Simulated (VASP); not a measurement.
# Ta2Ti (Fd-3m) in VASP: notebook, part 2 of 2

VASP 6.6.1. The steps go on from the part before.

**3. Single point, PBE**

This run uses another cell than the first one, of 19.10 Å³/atom.

The input, INCAR:

```
PREC = Accurate
ENCUT = 500
EDIFF = 1E-6
ISMEAR = 0
SIGMA = 0.1
LREAL = F
LASPH = T
NELM = 120
ALGO = Normal
ISIF = 2
LWAVE = F
LCHARG = F
GGA = PE
NBANDS = 43
GGA_COMPAT = F
```

The input, KPOINTS:

```
Automatic mesh
0
Gamma
  4 4 4
```

The input, POSCAR:

```
Ta2Ti
1.0
    0.0000000000      3.8552329386      3.8552329386
    3.8552329386      0.0000000000      3.8552329386
    3.8552329386      3.8552329386      0.0000000000
Ti Ta
2 4
Direct
    0.5000000000      0.5000000000      0.5000000000
    0.7500000000      0.7500000000      0.7500000000
    0.1250000000      0.1250000000      0.1250000000
    0.6250000000      0.1250000000      0.1250000000
    0.1250000000      0.6250000000      0.1250000000
    0.1250000000      0.1250000000      0.6250000000
```

Potentials or basis: VASP PAW PBE potentials, release 64 (Ti_sv, Ta_pv).

Launch:

```bash
$ cat potpaw_PBE.64/Ti_sv/POTCAR potpaw_PBE.64/Ta_pv/POTCAR > POTCAR
$ mpirun -np 1 vasp_std > vasp.out
```

It took 51 s on 1 thread of Intel Xeon 8481C, shared host; peak memory 0.24 GiB.

Results (log left out):

```yaml
Free_energy: -61.2305 eV
Pressure: 0.2 GPa
Band_gap_on_the_k_mesh: zero (bands 34 and 35 overlap by 0.55 eV)
```

Levels at points of the mesh, in eV from the Fermi level:
| k point | band 30 | band 31 | band 32 | band 33 | band 34 | band 35 | band 36 | band 37 | band 38 | band 39 |
| --- | --- | --- | --- | --- | --- | --- | --- | --- | --- | --- |
| (0.00, 0.00, 0.00) | -1.06 | 0.06 | 0.06 | 0.40 | 0.40 | 0.40 | 1.45 | 1.45 | 1.45 | 1.77 |
| (0.50, 0.00, 0.00) | -0.40 | -0.35 | -0.35 | -0.31 | -0.14 | -0.14 | 0.00 | 1.30 | 1.30 | 1.67 |
| (0.50, 0.50, 0.00) | -1.36 | -0.39 | -0.39 | -0.13 | -0.13 | -0.13 | -0.13 | 1.04 | 1.04 | 1.69 |

Caveat: spin-orbit coupling is left out, which moves the levels of the heavy elements.

**4. Relaxation of cell and atoms, PBE**

The input, INCAR:

```
PREC = Accurate
ENCUT = 500
EDIFF = 1E-7
ISMEAR = 0
SIGMA = 0.1
LREAL = F
LASPH = T
NELM = 120
ALGO = Normal
ISIF = 3
LWAVE = F
LCHARG = F
GGA = PE
IBRION = 2
NSW = 90
EDIFFG = -0.04
GGA_COMPAT = F
NELMIN = 4
```

KPOINTS is that of step 3.

POSCAR: that of step 3 with these lines changed.

```diff
@@ -2,5 +2,5 @@
 1.0
-    0.0000000000      3.8552329386      3.8552329386
-    3.8552329386      0.0000000000      3.8552329386
-    3.8552329386      3.8552329386      0.0000000000
+    0.0000000000      3.6426030500      3.6426030500
+    3.6426030500      0.0000000000      3.6426030500
+    3.6426030500      3.6426030500      0.0000000000
 Ti Ta
```

Potentials or basis: VASP PAW PBE potentials, release 64 (Ti_sv, Ta_pv).

Launch:

```bash
$ cat potpaw_PBE.64/Ti_sv/POTCAR potpaw_PBE.64/Ta_pv/POTCAR > POTCAR
$ mpirun -np 1 vasp_std > vasp.out
```

OUTCAR:

```text
PREC = Accurate
   ENCUT = 500
   EDIFF = 1E-7
   ISMEAR = 0
   LREAL = F
   LASPH = T
   NELM = 120
   ISIF = 3
   GGA = PE
   IBRION = 2
   NSW = 90
   EDIFFG = -0.04
   NELMIN = 4

 ion  position               nearest neighbor table
   1  0.500  0.500  0.500-   3 3.02   5 3.02   6 3.02   3 3.02   4 3.02   6 3.02   3 3.02   4 3.02
                             5 3.02   4 3.02   5 3.02   6 3.02
   2  0.750  0.750  0.750-   3 3.02   4 3.02   5 3.02   3 3.02   4 3.02   6 3.02   3 3.02   5 3.02
                             6 3.02   4 3.02   5 3.02   6 3.02
   3  0.125  0.125  0.125-   4 2.58   5 2.58   6 2.58   6 2.58   5 2.58   4 2.58   1 3.02   2 3.02
                             1 3.02   2 3.02   1 3.02   2 3.02
   4  0.625  0.125  0.125-   3 2.58   6 2.58   5 2.58   3 2.58   5 2.58   6 2.58   2 3.02   1 3.02
                             2 3.02   1 3.02   1 3.02   2 3.02
   5  0.125  0.625  0.125-   3 2.58   6 2.58   3 2.58   4 2.58   6 2.58   4 2.58   1 3.02   2 3.02
                             1 3.02   2 3.02   1 3.02   2 3.02
[... 230 lines left out ...]
 k-point     1 :       0.0000    0.0000    0.0000
  band No.  band energies     occupation
      1     -54.1855      2.00000
      2     -54.1824      2.00000
      3     -31.2049      2.00000
      4     -31.0332      2.00000
      5     -31.0332      2.00000
      6     -31.0332      2.00000
[... 452 lines left out ...]
--------------------------------------- Ionic step        5  -------------------------------------------

 number of electron      68.0000000 magnetization

 Free energy of the ion-electron system (eV)
  ---------------------------------------------------
  ext. energy  EPLUGINS =         0.00000000
  ---------------------------------------------------
  free energy    TOTEN  =       -61.21798885 eV

  energy without entropy =      -61.12132046  energy(sigma->0) =      -61.16965465

 E-fermi :   5.5135     XC(G=0): -11.8378

 val. band max:        5.4897182164   @ k =   0.2500   0.2500   0.0000
 cond. band min:       5.5144432993   @ k =   0.5000   0.0000   0.0000
 fundamental gap:      0.0247250829
 Fermi energy:         5.5134542587

 k-point     1 :       0.0000    0.0000    0.0000
  band No.  band energies     occupation
      1     -51.2819      2.00000
      2     -51.2682      2.00000
      3     -29.2485      2.00000
      4     -28.3951      2.00000
      5     -28.3951      2.00000
      6     -28.3951      2.00000
[... 366 lines left out ...]
  FREE ENERGIE OF THE ION-ELECTRON SYSTEM (eV)
  ---------------------------------------------------
  free  energy   TOTEN  =       -61.2179888470 eV

  energy  without entropy=      -61.1213204583  energy(sigma->0) =      -61.16965465

 reached required accuracy - stopping structural energy minimisation
```

OSZICAR:

```text
N       E                     dE             d eps       ncg     rms          rms(c)
DAV:   1     0.844766384437E+03    0.84477E+03   -0.36059E+04   640   0.192E+03
DAV:   2     0.162011422317E+02   -0.82857E+03   -0.81674E+03   640   0.592E+02
DAV:   3    -0.601285251663E+02   -0.76330E+02   -0.73321E+02  1008   0.145E+02
DAV:   4    -0.661228381953E+02   -0.59943E+01   -0.59526E+01   912   0.335E+01
[... 81 lines left out ...]
DAV:   6    -0.612179630517E+02   -0.31720E-04   -0.48022E-05   944   0.257E-02    0.287E-02
DAV:   7    -0.612179864513E+02   -0.23400E-04   -0.51067E-05   904   0.332E-02    0.644E-03
DAV:   8    -0.612179885736E+02   -0.21223E-05   -0.40089E-06   904   0.896E-03    0.271E-03
DAV:   9    -0.612179887832E+02   -0.20956E-06   -0.45197E-07   720   0.329E-03    0.664E-04
DAV:  10    -0.612179888470E+02   -0.63833E-07   -0.25230E-08   352   0.137E-03
   5 F= -.61217989E+02 E0= -.61169655E+02  d E =-.173375E+01
```

CONTCAR:

```text
Ta2Ti
   1.00000000000000
     0.0000000000000000    3.8560050205269452    3.8560050205269452
     3.8560050205269452   -0.0000000000000000    3.8560050205269452
     3.8560050205269452    3.8560050205269452    0.0000000000000000
  Ti              Ta
     2     4
Direct
     0.5000000000000000    0.5000000000000000    0.5000000000000000
     0.7500000000000000    0.7500000000000000    0.7500000000000000
     0.1250000000000000    0.1250000000000000    0.1250000000000000
     0.6250000000000000    0.1250000000000000    0.1250000000000000
     0.1250000000000000    0.6250000000000000    0.1250000000000000
     0.1250000000000000    0.1250000000000000    0.6250000000000000

  0.00000000E+00  0.00000000E+00  0.00000000E+00
  0.00000000E+00  0.00000000E+00  0.00000000E+00
  0.00000000E+00  0.00000000E+00  0.00000000E+00
  0.00000000E+00  0.00000000E+00  0.00000000E+00
  0.00000000E+00  0.00000000E+00  0.00000000E+00
  0.00000000E+00  0.00000000E+00  0.00000000E+00
```

Wall time 4.8 min (1 thread of Intel Xeon 8481C, shared host); peak memory 0.26 GiB.

Results:

- Free energy: -61.2180 eV
- Relaxed volume: 19.11 Å³/atom
- Relaxed cell: a = 5.453 Å, b = 5.453 Å, c = 5.453 Å, α = 60.00°, β = 60.00°, γ = 60.00°
- Space group after relaxing (to 0.1 Å): Fd-3m (No. 227)
- Energy gained by relaxing: 289.0 meV/atom
- Ionic steps: 5
- Pressure after relaxing: 0.1 GPa
- Band gap on the k mesh: zero (bands 34 and 35 overlap by 0.55 eV)

Step by step:
```tsv
step	energy change (eV)	largest force (eV/Å)	pressure (GPa)	volume (Å³)
1	0.0000	0.0000	35.72	96.66
2	2.4185	0.0000	-25.08	156.13
3	-1.7210	0.0000	-2.23	116.53
4	-1.7333	0.0000	-0.43	115.06
5	-1.7338	0.0000	0.06	114.67
```

Final structure:
```
Ti Ta
1.0
     0.00000    3.85601    3.85601
     3.85601    0.00000    3.85601
     3.85601    3.85601    0.00000
Ti Ta
2 4
Direct
  0.50000 0.50000 0.50000
  0.75000 0.75000 0.75000
  0.12500 0.12500 0.12500
  0.62500 0.12500 0.12500
  0.12500 0.62500 0.12500
  0.12500 0.12500 0.62500
```

Caveat: the k points lie up to 0.35 Å⁻¹ apart in the final cell, too coarse for converged energies and pressures of a metal; the volume moved by over 15 % at a fixed basis, so the end points are rough; spin-orbit coupling is left out, which moves the levels of the heavy elements.

**5. Single point, PBE, collinear spin**

This run uses another cell than the first one, of 19.10 Å³/atom.

The input, INCAR:

```
PREC = Accurate
ENCUT = 500
EDIFF = 1E-6
ISMEAR = 0
SIGMA = 0.1
LREAL = F
LASPH = T
NELM = 200
ALGO = Normal
ISIF = 2
LWAVE = F
LCHARG = F
ISPIN = 2
MAGMOM = 1 1 0 0 0 0
LORBIT = 11
LMAXMIX = 4
GGA = PE
NBANDS = 47
GGA_COMPAT = F
```

KPOINTS is that of step 4.

The input, POSCAR:

```
Ta2Ti
1.0
    0.0000000000      3.8552329386      3.8552329386
    3.8552329386      0.0000000000      3.8552329386
    3.8552329386      3.8552329386      0.0000000000
Ti Ta
2 4
Direct
    0.0000000000      0.0000000000      0.0000000000
    0.2500000000      0.2500000000      0.2500000000
    0.6250000000      0.6250000000      0.6250000000
    0.1250000000      0.6250000000      0.6250000000
    0.6250000000      0.1250000000      0.6250000000
    0.6250000000      0.6250000000      0.1250000000
```

Launch:

```bash
$ cat potpaw_PBE.64/Ti_sv/POTCAR potpaw_PBE.64/Ta_pv/POTCAR > POTCAR
$ mpirun -np 1 vasp_std > vasp.out
```

Run time: 3.1 min. Hardware: 1 thread of Intel Xeon 8481C, shared host; peak memory 0.31 GiB.

The run converged. Its results:

| Property | Result |
| --- | --- |
| Free energy | -61.2600 eV |
| Pressure | 1.0 GPa |
| Net moment | 2.52 μB per cell |
| Site moments | Ti +0.56; Ta +0.12 μB |
| Valence electrons inside the program's atomic spheres | Ti 10.02; Ta 9.05 |

Levels at points of the mesh, in eV from the Fermi level:
Spin up:
```csv
k point,band 32,band 33,band 34,band 35,band 36,band 37,band 38,band 39
"(0.00, 0.00, 0.00)",-0.25,0.14,0.14,0.14,1.20,1.20,1.20,1.48
"(0.50, 0.00, 0.00)",-0.53,-0.47,-0.34,-0.34,-0.13,1.00,1.00,1.40
"(0.50, 0.50, 0.00)",-0.63,-0.37,-0.37,-0.25,-0.25,0.91,0.91,1.42
```
Spin down:
```
           k point  band 28  band 29  band 30  band 31  band 32  band 33  band 34  band 35  band 36  band 37
(0.00, 0.00, 0.00)    -2.06    -1.04    -1.04     0.26     0.26     0.57     0.57     0.57     1.61     1.61
(0.50, 0.00, 0.00)    -0.94    -0.31    -0.31    -0.27    -0.27    -0.25    -0.03    -0.03     0.10     1.52
(0.50, 0.50, 0.00)    -1.36    -1.28    -1.28    -0.24    -0.24    -0.09    -0.09     0.00     0.00     1.05
```

Caveat: spin-orbit coupling is left out, which moves the levels of the heavy elements.

**6. The runs side by side**

```csv
task,spin,cell,gap on the mesh (eV),pressure (GPa)
single point,off,"a = 5.151 Å, angles 60.0°, 6 atoms",none,35.7
single point,off,"a = 5.452 Å, angles 60.0°, 6 atoms",none,0.2
relaxation of cell and atoms,off,"relaxed from a = 5.151 Å, angles 60.0°, 6 atoms",none,0.1
single point,collinear,"a = 5.452 Å, angles 60.0°, 6 atoms",none,1.0
```

Alike in all rows: level PBE; potentials or basis VASP PAW PBE potentials, release 64 (Ti_sv, Ta_pv); k mesh 4 × 4 × 4; cutoff (eV) 500; smearing gaussian 0.1 eV.

Caveats: some runs use coarse meshes; spin-orbit coupling is left out, which moves the levels of the heavy elements; the volume moved by over 15 % at a fixed basis, so the end points are rough (at least some runs).

Total energies depend on the potentials used, so only differences within one code and one set of settings carry meaning.

The gap in the log of VASP goes by the Fermi energy; the results here count the filled bands.